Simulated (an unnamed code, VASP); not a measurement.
## Two plane-wave programs on LiNbO3

```
Li Nb O
1.0
     2.52253    1.45638    4.52742
    -2.52253    1.45638    4.52742
     0.00000   -2.91277    4.52742
Li Nb O
2 2 6
Direct
  0.27877 0.27877 0.27877
  0.77877 0.77877 0.77877
  0.99540 0.99540 0.99540
  0.49540 0.49540 0.49540
  0.09382 0.37070 0.71060
  0.71060 0.09382 0.37070
  0.37070 0.71060 0.09382
  0.21060 0.87070 0.59382
  0.87070 0.59382 0.21060
  0.59382 0.21060 0.87070
```

Change from the starting cell: volume scaled by 0.94, ions relaxed.

Alike in both runs: functional PBE; k mesh 7 × 7 × 7; occupations fermi-dirac, width 0.02 eV; no spin polarisation.

The unnamed code relaxed the structure, and its values are those at the end. VASP's run is a single point on that final structure, the one shown.

|  | VASP | unnamed code |
| --- | --- | --- |
| version | VASP 6.6.1 | unnamed code |
| potentials or method | VASP PAW PBE potentials, release 64 (Li_sv, Nb_sv, O) | plane-wave PAW, scalar-relativistic |
| plane-wave cutoff (eV) | 520 | 420 |
| valence electrons in the cell | 68 | 68 |

|  | VASP | unnamed code | unnamed code less VASP |
| --- | --- | --- | --- |
| gap on the k mesh at the Fermi level (eV) | 3.62 | 3.63 | +0.015 |
| rms of the force components (eV/Å) | 0.013 | 0.005 | -0.0074 |

The unnamed code's warnings: stress scf threshold loose.

Noted on VASP's run: the cutoff is under 1.25 times that of the potentials, so the pressure is a little rough.

Run times:

|  | unnamed code | VASP |
| --- | --- | --- |
| wall time | 24 s | not given |
| run on | 4 threads | 1 core |
| processor | Intel Xeon Platinum 8259CL (Skylake/Cascade Lake) | AMD EPYC 9R45 (Zen 5) |
| launch command | `dft run input.yaml --threads 4 --pin off --max-ram 8192MiB --backend cpu --events-out ev --progress --plain --runs-dir out` | `mpirun -np 1 vasp_std > vasp.out` |

Each run was timed once on a host shared with other jobs, which can slow it. The unnamed code's time covers its whole relaxation, of 5 steps. The unnamed code was a development build. These times show the scale of the cost.
